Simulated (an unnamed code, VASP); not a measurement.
## Hf4N2O: VASP beside the unnamed code

```
Hf N O
1.0
     3.18292    0.00000    0.00000
    -1.59146    2.75649    0.00000
     0.00000    0.00000   10.78215
Hf N O
4 2 1
Direct
  0.66667 0.33333 0.86311
  0.66667 0.33333 0.38050
  0.33333 0.66667 0.13689
  0.33333 0.66667 0.61950
  0.00000 0.00000 0.74302
  0.00000 0.00000 0.25698
  0.00000 0.00000 0.00000
```

Alike in both runs: functional PBE; k mesh 6 × 6 × 2; occupations gaussian, width 0.2 eV; no spin polarisation.

The unnamed code relaxed the structure, and its values are those at the end. VASP's run is a single point on that final structure, the one shown.

|  | VASP | unnamed code |
| --- | --- | --- |
| version | VASP 6.6.1 | unnamed code |
| potentials or method | VASP PAW PBE potentials, release 64 (Hf_pv, N, O) | scalar-relativistic, plane waves, PAW |
| plane-wave cutoff (eV) | 520 | 420 |
| valence electrons in the cell | 56 | 120 |

|  | VASP | unnamed code | unnamed code less VASP |
| --- | --- | --- | --- |
| gap on the k mesh at the Fermi level (eV) | none | none | - |
| pressure (GPa) | -2.0 | -0.2 | +1.77 |
| rms of the force components (eV/Å) | 0.032 | 0.002 | -0.0298 |

A gap of «none» marks a metal or a gap that the smearing closes. With one functional, cell and mesh, what is left measures potentials, basis and numerics. VASP's potentials hold 56 valence electrons a cell and the unnamed code's 120, so a difference there can come from the potentials and not from the codes.

The k mesh is coarse, so the values compare programs but aren't converged. Neither program's run includes spin-orbit coupling.

Run times:

|  | VASP | unnamed code |
| --- | --- | --- |
| wall time | not given | 53 s |
| run on | 1 core | 1 thread |
| processor | Intel Xeon 6975P-C (Granite Rapids) | Arm Neoverse V1 |
| launch command | `mpirun -np 1 vasp_std > vasp.out` | `dft run input.yaml --threads 1 --pin off --max-ram 2560MiB --backend cpu --events-out ev --progress --plain --runs-dir out` |

Each time is that of a single run on a host shared with other jobs, which can slow it. The unnamed code's time covers its whole relaxation, of 6 steps. The unnamed code was a development build.
